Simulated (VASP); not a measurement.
# HfN (P6_3/mmc) in VASP: further runs

Runs on HfN. Level: r2SCAN. Tasks: single point.

Program: VASP 6.6.1. These are calculated values, not measurements. Logs are shortened: lines on timing, memory, paths and dates and some standing lists are left out, and cuts for length are marked.

## Step 1: The cell of the first run

Symmetry: P6_3/mmc, No. 194, hexagonal system. Conventional cell: a = 3.137 Å, b = 3.137 Å, c = 5.412 Å, α = 90.00°, β = 90.00°, γ = 120.00°. Within 3.0 Å of Hf (site symmetry -6m2) lie 6 N at 2.26 Å. Within 3.0 Å of N (site symmetry -3m) lie 6 Hf at 2.26 Å and 2 N at 2.71 Å.

## Step 2: Single point, r2SCAN

The input, POSCAR:

```
HfN
1.0
    3.1367633020      0.0000000000      0.0000000000
   -1.5683816510      2.7165167052      0.0000000000
    0.0000000000      0.0000000000      5.4120888608
Hf N
2 2
Direct
    0.6666666667      0.3333333333      0.7500000000
    0.3333333333      0.6666666667      0.2500000000
    0.0000000000      0.0000000000      0.0000000000
    0.0000000000      0.0000000000      0.5000000000
```

The input, INCAR.step1:

```
PREC = Accurate
ENCUT = 520
ISMEAR = 0
SIGMA = 0.1
LREAL = F
LASPH = T
NELM = 60
NBANDS = 23
GGA = PE
ALGO = Normal
EDIFF = 1E-4
LWAVE = T
LCHARG = F
```

The input, INCAR.step2:

```
PREC = Accurate
ENCUT = 520
EDIFF = 1E-7
ISMEAR = 0
SIGMA = 0.1
LREAL = F
LASPH = T
NELM = 60
ALGO = Normal
ISIF = 2
LWAVE = F
LCHARG = F
METAGGA = R2SCAN
LMIXTAU = T
NBANDS = 23
ISTART = 1
```

The input, KPOINTS:

```
Automatic mesh
0
Gamma
  18 18 8
```

Potentials or basis: VASP PAW PBE potentials, release 64 (Hf_pv, N).

Run with:

```
cat potpaw_PBE.64/Hf_pv/POTCAR potpaw_PBE.64/N/POTCAR > POTCAR
cp INCAR.step1 INCAR
mpirun -np 1 vasp_std > vasp.out
cp INCAR.step2 INCAR
mpirun -np 1 vasp_std > vasp.out
```

OUTCAR:

```text
PREC = Accurate
   ENCUT = 520
   EDIFF = 1E-7
   ISMEAR = 0
   LREAL = F
   LASPH = T
   NELM = 60
   ISIF = 2
   METAGGA = R2SCAN
   ISTART = 1

 ion  position               nearest neighbor table
   1  0.667  0.333  0.750-   3 2.26   4 2.26   3 2.26   4 2.26   3 2.26   4 2.26   2 3.26   2 3.26
                             2 3.26   2 3.26   2 3.26   2 3.26
   2  0.333  0.667  0.250-   3 2.26   4 2.26   3 2.26   4 2.26   3 2.26   4 2.26   1 3.26   1 3.26
                             1 3.26   1 3.26   1 3.26   1 3.26
   3  0.000  0.000  0.000-   1 2.26   2 2.26   1 2.26   2 2.26   1 2.26   2 2.26
   4  0.000  0.000  0.500-   1 2.26   2 2.26   1 2.26   2 2.26   1 2.26   2 2.26

  LATTYP: Found a hexagonal cell.
 ALAT       =     3.1367633020
 C/A-ratio  =     1.7253736861

  Lattice vectors:

 A1 = (   3.1367633020,   0.0000000000,   0.0000000000)
 A2 = (  -1.5683816510,   2.7165167052,   0.0000000000)
 A3 = (   0.0000000000,   0.0000000000,   5.4120888608)

Analysis of symmetry for initial positions (statically):
=====================================================================
 Subroutine PRICEL returns:
 Original cell was already a primitive cell.

 Routine SETGRP: Setting up the symmetry group for a
 hexagonal supercell.

 Subroutine GETGRP returns: Found 24 space group operations
 (whereof 12 operations were pure point group operations)
 out of a pool of 24 trial point group operations.

The static configuration has the point symmetry D_3d.
 The point group associated with its full space group is D_6h.

Analysis of symmetry for dynamics (positions and initial velocities):
=====================================================================
 Subroutine PRICEL returns:
 Original cell was already a primitive cell.

 Routine SETGRP: Setting up the symmetry group for a
 hexagonal supercell.

 Subroutine GETGRP returns: Found 24 space group operations
 (whereof 12 operations were pure point group operations)
 out of a pool of 24 trial point group operations.

The dynamic configuration has the point symmetry D_3d.
 The point group associated with its full space group is D_6h.

 Subroutine INISYM returns: Found 24 space group operations
 (whereof 12 operations are pure point group operations),
 and found     1 'primitive' translations

----------------------------------------------------------------------------------------

                                     Primitive cell

  volume of cell :      46.1168

  direct lattice vectors                    reciprocal lattice vectors
     3.136763302  0.000000000  0.000000000     0.318799955  0.184059240  0.000000000
    -1.568381651  2.716516705  0.000000000     0.000000000  0.368118480  0.000000000
     0.000000000  0.000000000  5.412088861     0.000000000  0.000000000  0.184771541

  length of vectors
     3.136763302  3.136763302  5.412088861     0.368118480  0.368118480  0.184771541

  position of ions in fractional coordinates (direct lattice)
     0.666666667  0.333333333  0.750000000
     0.333333333  0.666666667  0.250000000
     0.000000000  0.000000000  0.000000000
     0.000000000  0.000000000  0.500000000

  ion indices of the primitive-cell ions
   primitive index   ion index
                 1           1
                 2           2
                 3           3
                 4           4

----------------------------------------------------------------------------------------

 KPOINTS: Automatic mesh

Automatic generation of k-mesh.
 Grid dimensions read from file:
 generate k-points for:   18   18    8

 Generating k-lattice:

  Cartesian coordinates                     Fractional coordinates (reciprocal lattice)
     0.017711109  0.010225513  0.000000000     0.055555556 -0.000000000  0.000000000
     0.000000000  0.020451027  0.000000000     0.000000000  0.055555556  0.000000000
     0.000000000  0.000000000  0.023096443     0.000000000  0.000000000  0.125000000

  Length of vectors
     0.020451027  0.020451027  0.023096443

  Shift w.r.t. Gamma in fractional coordinates (k-lattice)
     0.000000000  0.000000000  0.000000000

 Subroutine IBZKPT returns following result:
 ===========================================

 Found    185 irreducible k-points:

 Following reciprocal coordinates:
            Coordinates               Weight
  0.000000  0.000000  0.000000      1.000000
  0.055556 -0.000000  0.000000      6.000000
  0.111111 -0.000000  0.000000      6.000000
  0.166667 -0.000000  0.000000      6.000000
  0.222222 -0.000000  0.000000      6.000000
  0.277778 -0.000000  0.000000      6.000000
[... 16 lines left out ...]
  0.333333  0.111111  0.000000     12.000000
  0.388889  0.111111  0.000000     12.000000
 [... further k-points ...]
   k-points           NKPTS =    185   k-points in BZ     NKDIM =    185   number of bands    NBANDS=     23
   number of dos      NEDOS =    301   number of ions     NIONS =      4
   total plane-waves  NPLWV =  23040
   dimension x,y,z NGX =    24 NGY =   24 NGZ =   40
   dimension x,y,z NGXF=    48 NGYF=   48 NGZF=   80
   ions per type =               2   2
   NGX,Y,Z   is equivalent  to a cutoff of  12.72, 12.72, 12.29 a.u.
   NGXF,Y,Z  is equivalent  to a cutoff of  25.44, 25.44, 24.57 a.u.
 SYSTEM =  unknown system
   PREC   = accura    normal or accurate (medium, high low for compatibility)
   ISTART =      1    job   : 0-new  1-cont  2-samecut
   ICHARG =      0    charge: 1-file 2-atom 10-const
   ISPIN  =      1    spin polarized calculation?
   LNONCOLLINEAR =      F non collinear calculations
   LSORBIT =      F    spin-orbit coupling
   LASPH  =      T    aspherical Exc in radial PAW
   ENCUT  =  520.0 eV  38.22 Ry    6.18 a.u.   5.83  5.83 10.06*2*pi/ulx,y,z
   NELM   =     60;   NELMIN=  2; NELMDL=  0     # of ELM steps
   EDIFF  = 0.1E-06   stopping-criterion for ELM
   LREAL  =      F    real-space projection
   EDIFFG = 0.1E-05   stopping-criterion for IOM
   NSW    =      0    number of steps for IOM
   IBRION =     -1    ionic relax: 0-MD 1-quasi-New 2-CG
   NFREE  =      0    steps in history (QN), initial steepest desc. (CG)
   ISIF   =      2    stress and relaxation
   ISYM   =      2    0-nonsym 1-usesym 2-fastsym
   POTIM  = 0.5000    time-step for ionic-motion
   TEBEG  =    0.0;   TEEND  =   0.0 temperature during run
   PSTRESS=    0.0 pullay stress
   NELECT =      30.0000    total number of electrons
   NUPDOWN=      -1.0000    fix difference up-down
   EMIN   =  10.00;   EMAX   =-10.00  energy-range for DOS
   EFERMI =   0.00;   METHOD = LEGACY
   ISMEAR =     0;   SIGMA  =   0.10  broadening in eV -4-tet -1-fermi 0-gaus
   EFERMI_NEDOS =   21; number of points for ismear=-14 and -15
   IALGO  =     38    algorithm
   IMIX   =      4    mixing-type and parameters
     AMIX     =   0.40;   BMIX     =  1.00
     AMIX_MAG =   1.60;   BMIX_MAG =  1.00
  volume/ion in A,a.u.               =      11.53        77.80
  Fermi-wavevector in a.u.,A,eV,Ry     =   1.418499  2.680574 27.376802  2.012138
  Thomas-Fermi vector in A             =   2.539618
   LORBIT       =      0    0 simple, 1 ext, 2 COOP (PROOUT), +10 PAW based schemes
   METAGGA = R2SCAN    functional components
   LHFCALC =     F    Hartree Fock is set to
   AEXX    =    0.0000 exact exchange contribution
   IVDW    =     0    specifies the selected vdW correction
   LEPSILON=     F    determine dielectric tensor
   LRPA    =     F    only Hartree local field effects (RPA)
 non-spin polarized calculation
 Gauss-broadening in eV      SIGMA  =   0.10
  energy-cutoff  :      520.00
  volume of cell :       46.12
 maximum number of plane-waves:      1275
 NGX is ok and might be reduce to    24

 number of electron      30.0000001 magnetization

 Free energy of the ion-electron system (eV)
  ---------------------------------------------------
  ext. energy  EPLUGINS =         0.00000000
  ---------------------------------------------------
  free energy    TOTEN  =      -116.41126386 eV

  energy without entropy =     -116.40885105  energy(sigma->0) =     -116.41005746

 E-fermi :   7.9500     XC(G=0): -13.6045

 val. band max:        7.9072059496   @ k =   0.3889   0.1667   0.5000
 cond. band min:       7.9526739338   @ k =   0.2222  -0.0000   0.5000
 fundamental gap:      0.0454679843
 Fermi energy:         7.9499514210

 k-point     1 :       0.0000    0.0000    0.0000
  band No.  band energies     occupation
      1     -25.0602      2.00000
      2     -24.1952      2.00000
      3     -24.0831      2.00000
      4     -24.0831      2.00000
      5     -24.0262      2.00000
      6     -24.0262      2.00000
[... 15 lines left out ...]
     22      13.8725      0.00000
     23      13.8725      0.00000

 k-point     2 :       0.0556   -0.0000    0.0000
  band No.  band energies     occupation
      1     -25.0488      2.00000
      2     -24.1960      2.00000
      3     -24.1100      2.00000
      4     -24.0919      2.00000
      5     -24.0525      2.00000
      6     -24.0281      2.00000
[... 15 lines left out ...]
     22      13.7467      0.00000
     23      13.8570      0.00000

 k-point     3 :       0.1111   -0.0000    0.0000
  band No.  band energies     occupation
      1     -25.0153      2.00000
      2     -24.1988      2.00000
      3     -24.1891      2.00000
      4     -24.1252      2.00000
      5     -24.1158      2.00000
      6     -24.0355      2.00000
[... 15 lines left out ...]
     22      13.4206      0.00000
     23      13.8189      0.00000
[... 495 lines left out ...]
 k-point    23 :       0.3333    0.1111    0.0000
  band No.  band energies     occupation
      1     -24.8588      2.00000
      2     -24.6760      2.00000
      3     -24.6348      2.00000
      4     -24.3384      2.00000
      5     -24.2881      2.00000
      6     -24.1886      2.00000
[... 15 lines left out ...]
     22      14.4300      0.00000
     23      15.1024      0.00000

 k-point    24 :       0.3889    0.1111    0.0000
  band No.  band energies     occupation
      1     -24.9250      2.00000
      2     -24.7222      2.00000
      3     -24.5747      2.00000
      4     -24.3658      2.00000
      5     -24.3177      2.00000
      6     -24.2031      2.00000
[... 15 lines left out ...]
     22      14.4583      0.00000
     23      15.5635      0.00000

 [... further k-points ...]
[... 5 lines left out ...]
  --------------------------------------------------------------------------------------
  -------------------------------------------------------------------------------------
  Total       -0.1840509     -0.1840509     -0.1407267      0.0000000     -0.0000000      0.0000000
  in kB       -6.3942493     -6.3942493     -4.8890890      0.0000000     -0.0000000      0.0000000
  external PRESSURE =      -5.8925292 kB  Pullay stress =       0.0000000 kB

 VOLUME and BASIS-vectors are now :
 -----------------------------------------------------------------------------
  energy-cutoff  :      520.00
  volume of cell :       46.12
      direct lattice vectors                 reciprocal lattice vectors
     3.136763302  0.000000000  0.000000000     0.318799955  0.184059240  0.000000000
    -1.568381651  2.716516705  0.000000000     0.000000000  0.368118480  0.000000000
     0.000000000  0.000000000  5.412088861     0.000000000  0.000000000  0.184771541

 POSITION                                       TOTAL-FORCE (eV/Angst)
 -----------------------------------------------------------------------------------
      1.56838      0.90551      4.05907        -0.000000      0.000000      0.000000
     -0.00000      1.81101      1.35302         0.000000     -0.000000      0.000000
      0.00000      0.00000      0.00000         0.000000      0.000000      0.000000
      0.00000      0.00000      2.70604         0.000000      0.000000      0.000000
 -----------------------------------------------------------------------------------
    total drift:                               -0.000000      0.000000     -0.000000

  FREE ENERGIE OF THE ION-ELECTRON SYSTEM (eV)
  ---------------------------------------------------
  free  energy   TOTEN  =      -116.4112638638 eV

  energy  without entropy=     -116.4088510513  energy(sigma->0) =     -116.41005746
```

It took 4.8 min on 1 thread of Intel Xeon 6975P-C (Granite Rapids), shared host; peak memory 0.29 GiB.

What came out:

* Free energy: -116.4113 eV
* Pressure: -0.6 GPa
* Band gap on the k mesh: zero (bands 15 and 16 overlap by 2.46 eV)

Caveat: the PAW data sets were made with another functional, which shifts forces and pressure a little; spin-orbit coupling is left out, which moves the levels of the heavy elements.

## Step 3: Single point, r2SCAN

This run uses another cell than the first one, of 11.61 Å³/atom.

The input, POSCAR:

```
HfN
1.0
    3.1443010836      0.0000000000      0.0000000000
   -1.5721505418      2.7230446155      0.0000000000
    0.0000000000      0.0000000000      5.4252449651
Hf N
2 2
Direct
    0.6666666667      0.3333333333      0.7500000000
    0.3333333333      0.6666666667      0.2500000000
    0.0000000000      0.0000000000      0.0000000000
    0.0000000000      0.0000000000      0.5000000000
```

The input, INCAR.step1:

```
SYSTEM = HfN
PREC     = Accurate       ! precision mode
ENCUT    = 520            ! plane-wave cutoff, eV
ISMEAR   = 0              ! smearing method
SIGMA    = 0.1            ! smearing width, eV
LREAL    = .FALSE.        ! projectors in reciprocal space
LASPH    = .TRUE.         ! aspherical terms in the spheres
NELM     = 60             ! most SCF steps
NBANDS   = 23             ! bands
GGA      = PE             ! functional
ALGO     = Normal         ! electronic algorithm
EDIFF    = 1E-4           ! SCF threshold, eV
LWAVE    = .TRUE.         ! write WAVECAR
LCHARG   = .FALSE.        ! write CHGCAR
```

The input, INCAR.step2:

```
SYSTEM = HfN
PREC     = Accurate       ! precision mode
ENCUT    = 520            ! plane-wave cutoff, eV
EDIFF    = 1E-6           ! SCF threshold, eV
ISMEAR   = 0              ! smearing method
SIGMA    = 0.1            ! smearing width, eV
LREAL    = .FALSE.        ! projectors in reciprocal space
LASPH    = .TRUE.         ! aspherical terms in the spheres
NELM     = 60             ! most SCF steps
ALGO     = Normal         ! electronic algorithm
ISIF     = 2              ! what is computed and relaxed
LWAVE    = .FALSE.        ! write WAVECAR
LCHARG   = .TRUE.         ! write CHGCAR
METAGGA  = R2SCAN         ! meta-GGA
LMIXTAU  = .TRUE.       
LELF     = .TRUE.         ! ELF
LVHAR    = .TRUE.       
NBANDS   = 23             ! bands
ISTART   = 1
```

The input, KPOINTS:

```
regular mesh
0
G
  18 18 8
  0 0 0
```

Potentials or basis: VASP PAW PBE potentials, release 64 (Hf_pv, N).

Run with:

```
cat potpaw_PBE.64/Hf_pv/POTCAR potpaw_PBE.64/N/POTCAR > POTCAR
cp INCAR.step1 INCAR
mpirun -np 1 vasp_std > vasp.out
cp INCAR.step2 INCAR
mpirun -np 1 vasp_std > vasp.out
```

It took 3.8 min on 1 thread of Intel Xeon 6975P-C (Granite Rapids), shared host; peak memory 0.29 GiB.

Results (log left out):

| Quantity | Value |
| --- | --- |
| Free energy | -116.4084 eV |
| Pressure | -2.6 GPa |
| Band gap on the k mesh | zero (bands 15 and 16 overlap by 2.44 eV) |

Stress tensor (GPa, compression positive):
```
-2.65  0.00  0.00
 0.00 -2.65  0.00
 0.00  0.00 -2.51
```

Levels at points of the mesh, in eV from the Fermi level:
| k point | band 12 | band 13 | band 14 | band 15 | band 16 | band 17 | band 18 | band 19 |
| --- | --- | --- | --- | --- | --- | --- | --- | --- |
| (0.00, 0.00, 0.00) | -3.88 | -3.88 | -1.98 | -0.42 | 0.87 | 0.87 | 1.14 | 2.03 |
| (0.50, 0.00, 0.00) | -5.76 | -3.58 | -2.86 | -2.69 | 2.47 | 2.91 | 4.61 | 4.77 |
| (0.00, 0.00, 0.50) | -4.66 | -4.66 | -4.66 | 1.98 | 1.98 | 3.06 | 3.06 | 3.06 |
| (0.50, 0.00, 0.50) | -5.70 | -4.77 | -4.77 | -0.33 | -0.33 | 4.89 | 4.89 | 4.94 |

Caveat: the PAW data sets were made with another functional, which shifts forces and pressure a little; spin-orbit coupling is left out, which moves the levels of the heavy elements.

[end of part 1 of 2]

The gap in the log of VASP goes by the Fermi energy; the results here count the filled bands.